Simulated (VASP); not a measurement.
# NiO (Fm-3m) in VASP: single point with PBE+U

Aim: the single point of NiO with PBE+U.

Program: VASP 6.6.1. These are calculated values, not measurements. Logs are shortened: lines on timing, memory, paths and dates and some standing lists are left out, and cuts for length are marked.

## Step 1: The cell of the first run

The structure is cubic, space group Fm-3m (No. 225). Conventional cell: a = 4.177 Å, b = 4.177 Å, c = 4.177 Å, α = 90.00°, β = 90.00°, γ = 90.00°. Within 2.8 Å of O (site symmetry m-3m) lie 6 Ni at 2.09 Å. Within 2.8 Å of Ni (site symmetry m-3m) lie 6 O at 2.09 Å.

## Step 2: Single point, PBE+U, collinear spin, ferromagnetic start

Contents of INCAR:

```
SYSTEM = NiO
PREC = Accurate ; ENCUT = 600
EDIFF = 1E-6 ; ISMEAR = -1
SIGMA = 0.02 ; LREAL = .FALSE.
LASPH = .TRUE. ; NELM = 200
ALGO = Normal ; ISIF = 2
LWAVE = .FALSE. ; LCHARG = .FALSE.
ISPIN = 2 ; MAGMOM = 0 4
LORBIT = 11 ; NUPDOWN = 4.0
LMAXMIX = 4 ; LDAU = .TRUE.
LDAUTYPE = 2 ; LDAUL = -1 2
LDAUU = 0 6.2 ; LDAUJ = 0 0
LDAUPRINT = 1 ; GGA = PE
NBANDS = 19 ; GGA_COMPAT = .FALSE.
```

Contents of KPOINTS:

```
regular mesh
0
G
  8 8 8
  0 0 0
```

Contents of POSCAR:

```
NiO
1.0
    0.0000000000      2.0885500000      2.0885500000
    2.0885500000      0.0000000000      2.0885500000
    2.0885500000      2.0885500000      0.0000000000
O Ni
1 1
Direct
    0.5000000000      0.5000000000      0.5000000000
    0.0000000000      0.0000000000      0.0000000000
```

Potentials or basis: VASP PAW PBE potentials, release 64 (O, Ni).

Started as:

```console
cat potpaw_PBE.64/O/POTCAR potpaw_PBE.64/Ni/POTCAR > POTCAR
mpirun -np 1 vasp_std > vasp.out
```

OUTCAR:

```text
SYSTEM = NiO
   PREC = Accurate
   ENCUT = 600
   EDIFF = 1E-6
   ISMEAR = -1
   LREAL = .FALSE.
   LASPH = .TRUE.
   NELM = 200
   ISIF = 2
   ISPIN = 2
   LORBIT = 11
   NUPDOWN = 4.0
   GGA = PE

 ion  position               nearest neighbor table
   1  0.500  0.500  0.500-   2 2.09   2 2.09   2 2.09   2 2.09   2 2.09   2 2.09
   2  0.000  0.000  0.000-   1 2.09   1 2.09   1 2.09   1 2.09   1 2.09   1 2.09

  LATTYP: Found a face centered cubic cell.
 ALAT       =     4.1771000000

  Lattice vectors:

 A1 = (   0.0000000000,   2.0885500000,   2.0885500000)
 A2 = (   2.0885500000,   0.0000000000,   2.0885500000)
 A3 = (   2.0885500000,   2.0885500000,   0.0000000000)

Analysis of symmetry for initial positions (statically):
=====================================================================
 Subroutine PRICEL returns:
 Original cell was already a primitive cell.

 Routine SETGRP: Setting up the symmetry group for a
 face centered cubic supercell.

 Subroutine GETGRP returns: Found 48 space group operations
 (whereof 48 operations were pure point group operations)
 out of a pool of 48 trial point group operations.

The static configuration has the point symmetry O_h .

Analysis of symmetry for dynamics (positions and initial velocities):
=====================================================================
 Subroutine PRICEL returns:
 Original cell was already a primitive cell.

 Routine SETGRP: Setting up the symmetry group for a
 face centered cubic supercell.

 Subroutine GETGRP returns: Found 48 space group operations
 (whereof 48 operations were pure point group operations)
 out of a pool of 48 trial point group operations.

The dynamic configuration has the point symmetry O_h .

Analysis of structural, dynamic, and magnetic symmetry:
=====================================================================
 Subroutine PRICEL returns:
 Original cell was already a primitive cell.

 Routine SETGRP: Setting up the symmetry group for a
 face centered cubic supercell.

 Subroutine GETGRP returns: Found 48 space group operations
 (whereof 48 operations were pure point group operations)
 out of a pool of 48 trial point group operations.

The overall configuration has the point symmetry O_h .

 Subroutine INISYM returns: Found 48 space group operations
 (whereof 48 operations are pure point group operations),
 and found     1 'primitive' translations

----------------------------------------------------------------------------------------

                                     Primitive cell

  volume of cell :      18.2207

  direct lattice vectors                    reciprocal lattice vectors
     0.000000000  2.088550000  2.088550000    -0.239400541  0.239400541  0.239400541
     2.088550000  0.000000000  2.088550000     0.239400541 -0.239400541  0.239400541
     2.088550000  2.088550000  0.000000000     0.239400541  0.239400541 -0.239400541

  length of vectors
     2.953655736  2.953655736  2.953655736     0.414653900  0.414653900  0.414653900

  position of ions in fractional coordinates (direct lattice)
     0.500000000  0.500000000  0.500000000
     0.000000000  0.000000000  0.000000000

  ion indices of the primitive-cell ions
   primitive index   ion index
                 1           1
                 2           2

----------------------------------------------------------------------------------------

 KPOINTS: regular mesh

Automatic generation of k-mesh.
 Grid dimensions read from file:
 generate k-points for:    8    8    8

 Generating k-lattice:

  Cartesian coordinates                     Fractional coordinates (reciprocal lattice)
    -0.029925068  0.029925068  0.029925068     0.125000000  0.000000000  0.000000000
     0.029925068 -0.029925068  0.029925068     0.000000000  0.125000000  0.000000000
     0.029925068  0.029925068 -0.029925068     0.000000000  0.000000000  0.125000000

  Length of vectors
     0.051831738  0.051831738  0.051831738

  Shift w.r.t. Gamma in fractional coordinates (k-lattice)
     0.000000000  0.000000000  0.000000000

 Subroutine IBZKPT returns following result:
 ===========================================

 Found     29 irreducible k-points:

 Following reciprocal coordinates:
            Coordinates               Weight
  0.000000  0.000000  0.000000      1.000000
  0.125000  0.000000  0.000000      8.000000
  0.250000  0.000000  0.000000      8.000000
  0.375000  0.000000  0.000000      8.000000
  0.500000  0.000000  0.000000      4.000000
  0.125000  0.125000  0.000000      6.000000
[... 16 lines left out ...]
  0.500000  0.250000  0.125000     48.000000
 -0.375000  0.250000  0.125000     24.000000
 [... further k-points ...]
   k-points           NKPTS =     29   k-points in BZ     NKDIM =     29   number of bands    NBANDS=     19
   number of dos      NEDOS =    301   number of ions     NIONS =      2
   total plane-waves  NPLWV =  13824
   dimension x,y,z NGX =    24 NGY =   24 NGZ =   24
   dimension x,y,z NGXF=    48 NGYF=   48 NGZF=   48
   ions per type =               1   1
   NGX,Y,Z   is equivalent  to a cutoff of  13.51, 13.51, 13.51 a.u.
   NGXF,Y,Z  is equivalent  to a cutoff of  27.02, 27.02, 27.02 a.u.
 SYSTEM =  NiO
   PREC   = accura    normal or accurate (medium, high low for compatibility)
   ISTART =      0    job   : 0-new  1-cont  2-samecut
   ICHARG =      2    charge: 1-file 2-atom 10-const
   ISPIN  =      2    spin polarized calculation?
   LNONCOLLINEAR =      F non collinear calculations
   LSORBIT =      F    spin-orbit coupling
   LASPH  =      T    aspherical Exc in radial PAW
   ENCUT  =  600.0 eV  44.10 Ry    6.64 a.u.   5.90  5.90  5.90*2*pi/ulx,y,z
   NELM   =    200;   NELMIN=  2; NELMDL= -5     # of ELM steps
   EDIFF  = 0.1E-05   stopping-criterion for ELM
   LREAL  =      F    real-space projection
[... 7 lines left out ...]
   TEBEG  =    0.0;   TEEND  =   0.0 temperature during run
   PSTRESS=    0.0 pullay stress
   NELECT =      16.0000    total number of electrons
   NUPDOWN=       4.0000    fix difference up-down
   EMIN   =  10.00;   EMAX   =-10.00  energy-range for DOS
   EFERMI =   0.00;   METHOD = LEGACY
   ISMEAR =    -1;   SIGMA  =   0.02  broadening in eV -4-tet -1-fermi 0-gaus
   EFERMI_NEDOS =   21; number of points for ismear=-14 and -15
   IALGO  =     38    algorithm
   IMIX   =      4    mixing-type and parameters
     AMIX     =   0.40;   BMIX     =  1.00
     AMIX_MAG =   1.60;   BMIX_MAG =  1.00
  volume/ion in A,a.u.               =       9.11        61.48
  Fermi-wavevector in a.u.,A,eV,Ry     =   1.567689  2.962503 33.438348  2.457649
  Thomas-Fermi vector in A             =   2.669832
   LORBIT       =     11    0 simple, 1 ext, 2 COOP (PROOUT), +10 PAW based schemes
 LDA+U is selected, type is set to LDAUTYPE =  2
   angular momentum for each species LDAUL =    -1    2
   U (eV)           for each species LDAUU =   0.0  6.2
   J (eV)           for each species LDAUJ =   0.0  0.0
   GGA     = PE    functional components
   LHFCALC =     F    Hartree Fock is set to
   AEXX    =    0.0000 exact exchange contribution
   IVDW    =     0    specifies the selected vdW correction
   LEPSILON=     F    determine dielectric tensor
   LRPA    =     F    only Hartree local field effects (RPA)
 spin polarized calculation
  energy-cutoff  :      600.00
  volume of cell :       18.22
 maximum number of plane-waves:       620
   NGX = 11   NGY = 11   NGZ = 11

atom =   2  type =  2  l = 2

 onsite density matrix

spin component  1

  0.9847  0.0000 -0.0000 -0.0000 -0.0000
  0.0000  0.9847  0.0000 -0.0000  0.0000
 -0.0000  0.0000  1.0404  0.0000 -0.0000
 -0.0000 -0.0000  0.0000  0.9847  0.0000
 -0.0000  0.0000 -0.0000  0.0000  1.0404

spin component  2

  0.9013 -0.0000  0.0000  0.0000  0.0000
 -0.0000  0.9013 -0.0000 -0.0000 -0.0000
  0.0000 -0.0000  0.1138  0.0000 -0.0000
  0.0000 -0.0000  0.0000  0.9013 -0.0000
  0.0000 -0.0000 -0.0000 -0.0000  0.1138

 occupancies and eigenvectors

  o =  0.1138  v =  0.0000  0.0000  0.0000  0.0000  0.0000  0.0000  0.0000  1.0000  0.0000  0.0025      0.0000  0.0000  0.0000  0.0000  0.0000  0.0000  0.0000  0.0000  0.0000  0.0000
  o =  0.1138  v =  0.0000  0.0000  0.0000  0.0000  0.0000  0.0000 -0.0000  0.0025 -0.0000 -1.0000      0.0000  0.0000  0.0000  0.0000  0.0000  0.0000  0.0000  0.0000  0.0000  0.0000
  o =  0.9013  v =  0.0000  0.0000  0.0000  0.0000  0.0000  0.0000 -0.4480 -0.0000 -0.8940  0.0000      0.0000  0.0000  0.0000  0.0000  0.0000  0.0000  0.0000  0.0000  0.0000  0.0000
  o =  0.9013  v =  0.0000  0.0000  0.0000  0.0000  0.0000  0.0000 -0.8940 -0.0000  0.4480 -0.0000      0.0000  0.0000  0.0000  0.0000  0.0000  0.0000  0.0000  0.0000  0.0000  0.0000
  o =  0.9013  v =  0.0000  0.0000  0.0000  0.0000  0.0000  1.0000  0.0000  0.0000  0.0000  0.0000      0.0000  0.0000  0.0000  0.0000  0.0000  0.0000  0.0000  0.0000  0.0000  0.0000
  o =  0.9847  v =  0.0000 -0.2139 -0.0000  0.9769  0.0000  0.0000  0.0000  0.0000  0.0000  0.0000      0.0000  0.0000  0.0000  0.0000  0.0000  0.0000  0.0000  0.0000  0.0000  0.0000
  o =  0.9847  v =  0.0000  0.9769  0.0000  0.2139  0.0000  0.0000  0.0000  0.0000  0.0000  0.0000      0.0000  0.0000  0.0000  0.0000  0.0000  0.0000  0.0000  0.0000  0.0000  0.0000
  o =  0.9847  v =  1.0000  0.0000  0.0000  0.0000  0.0000  0.0000  0.0000  0.0000  0.0000  0.0000      0.0000  0.0000  0.0000  0.0000  0.0000  0.0000  0.0000  0.0000  0.0000  0.0000
  o =  1.0404  v =  0.0000  0.0000 -0.0154  0.0000 -0.9999  0.0000  0.0000  0.0000  0.0000  0.0000      0.0000  0.0000  0.0000  0.0000  0.0000  0.0000  0.0000  0.0000  0.0000  0.0000
  o =  1.0404  v =  0.0000 -0.0000  0.9999  0.0000 -0.0154  0.0000  0.0000  0.0000  0.0000  0.0000      0.0000  0.0000  0.0000  0.0000  0.0000  0.0000  0.0000  0.0000  0.0000  0.0000

 number of electron      16.0000003 magnetization       4.0000001

 Free energy of the ion-electron system (eV)
  ---------------------------------------------------
  ext. energy  EPLUGINS =         0.00000000
  ---------------------------------------------------
  free energy    TOTEN  =        -1.32537874 eV

  energy without entropy =       -1.32346193  energy(sigma->0) =       -1.32442033

 E-fermi :   4.6829     XC(G=0): -12.8288

 val. band max:       15.3417423089   @ k =  -0.2500   0.3750   0.1250
 cond. band min:       4.7040273357   @ k =  -0.3750   0.2500   0.0000
 fundamental gap:    -10.6377149732
 Fermi energy:        15.6800147048

 spin component 1

 k-point     1 :       0.0000    0.0000    0.0000
  band No.  band energies     occupation
      1     -13.5013      1.00000
      2      -0.4006      1.00000
      3      -0.4006      1.00000
      4       0.7085      1.00000
      5       0.7086      1.00000
      6       0.7086      1.00000
[... 11 lines left out ...]
     18      29.5291      0.00000
     19      29.5291      0.00000

 k-point     2 :       0.1250    0.0000    0.0000
  band No.  band energies     occupation
      1     -13.3347      1.00000
      2      -0.6122      1.00000
      3      -0.6122      1.00000
      4       0.5016      1.00000
      5       0.7503      1.00000
      6       0.7504      1.00000
[... 476 lines left out ...]
 k-point    24 :      -0.3750    0.2500    0.1250
  band No.  band energies     occupation
      1     -12.2260      1.00000
      2      -1.5232      1.00000
      3      -1.1605      1.00000
      4      -1.1424      1.00000
      5       0.9427      1.00000
      6       1.2718      1.00000
[... 11 lines left out ...]
     18      36.1978      0.00000
     19      37.0106      0.00000

 [... further k-points ...]

 spin component 2

 k-point     1 :       0.0000    0.0000    0.0000
  band No.  band energies     occupation
      1     -11.6432      1.00000
      2       2.7617      1.00000
      3       2.7618      1.00000
      4       2.7624      1.00000
      5       5.7849      0.00000
      6       5.7849      0.00000
[... 11 lines left out ...]
     18      36.4237      0.00000
     19      36.4239      0.00000

 k-point     2 :       0.1250    0.0000    0.0000
  band No.  band energies     occupation
      1     -11.4660      1.00000
      2       2.5247      1.00000
      3       2.7838      1.00000
      4       2.7842      1.00000
      5       5.0711      0.00000
      6       5.5008      0.00000
[... 476 lines left out ...]
 k-point    24 :      -0.3750    0.2500    0.1250
  band No.  band energies     occupation
      1     -10.0976      1.00000
      2       0.5533      1.00000
      3       2.2304      1.00000
      4       3.0799      1.00000
      5       4.2236      1.00000
      6       4.5051      0.99986
[... 11 lines left out ...]
     18      39.4989      0.00000
     19      40.5969      0.00000

 [... further k-points ...]
[... 5 lines left out ...]
  --------------------------------------------------------------------------------------
  -------------------------------------------------------------------------------------
  Total        8.9639967      8.9639967      8.9639967      0.0000000     -0.0000000     -0.0000000
  in kB      788.2203560    788.2203560    788.2203560      0.0000000     -0.0000000     -0.0000000
  external PRESSURE =     788.2203560 kB  Pullay stress =       0.0000000 kB

 VOLUME and BASIS-vectors are now :
 -----------------------------------------------------------------------------
  energy-cutoff  :      600.00
  volume of cell :       18.22
      direct lattice vectors                 reciprocal lattice vectors
     0.000000000  2.088550000  2.088550000    -0.239400541  0.239400541  0.239400541
     2.088550000  0.000000000  2.088550000     0.239400541 -0.239400541  0.239400541
     2.088550000  2.088550000  0.000000000     0.239400541  0.239400541 -0.239400541

 POSITION                                       TOTAL-FORCE (eV/Angst)
 -----------------------------------------------------------------------------------
      2.08855      2.08855      2.08855         0.000000     -0.000000      0.000000
      0.00000      0.00000      0.00000         0.000000      0.000000      0.000000
 -----------------------------------------------------------------------------------
    total drift:                                0.000000     -0.000000     -0.000000

  FREE ENERGIE OF THE ION-ELECTRON SYSTEM (eV)
  ---------------------------------------------------
  free  energy   TOTEN  =        -1.3253787364 eV

  energy  without entropy=       -1.3234619328  energy(sigma->0) =       -1.32442033

 total charge

# of ion       s       p       d       tot
------------------------------------------
    1        1.635   3.258   0.000   4.893
    2        0.584   0.483   7.941   9.008
--------------------------------------------------
tot          2.219   3.741   7.941  13.901

 magnetization (x)

# of ion       s       p       d       tot
------------------------------------------
    1        0.104   0.914   0.000   1.018
    2        0.279   0.161   2.099   2.539
--------------------------------------------------
tot          0.383   1.076   2.099   3.557
```

Run time: 28 s. Hardware: 1 thread of Intel Xeon 8481C, shared host; peak memory 0.16 GiB.

What came out:

* Free energy: -1.3254 eV
* Pressure: 78.8 GPa
* Net moment: 4.00 μB per cell
* Site moments: O +1.02; Ni +2.54 μB
* Valence electrons inside the program's atomic spheres: O 4.89; Ni 9.01

Eigenvalues of the final occupation matrices:
| site | spin | trace | eigenvalues |
| --- | --- | --- | --- |
| site 2 d | 1 | 5.03 | 0.98 0.98 0.98 1.04 1.04 |
| site 2 d | 2 | 2.93 | 0.11 0.11 0.90 0.90 0.90 |

Caveat: the cell stands under pressure; the total moment is fixed, so each spin has its own Fermi level and the state may be an excited one; a cell with one magnetic atom can't hold antiferromagnetic order, which such compounds often take. The state reached can hang on the start; a lower one may exist.
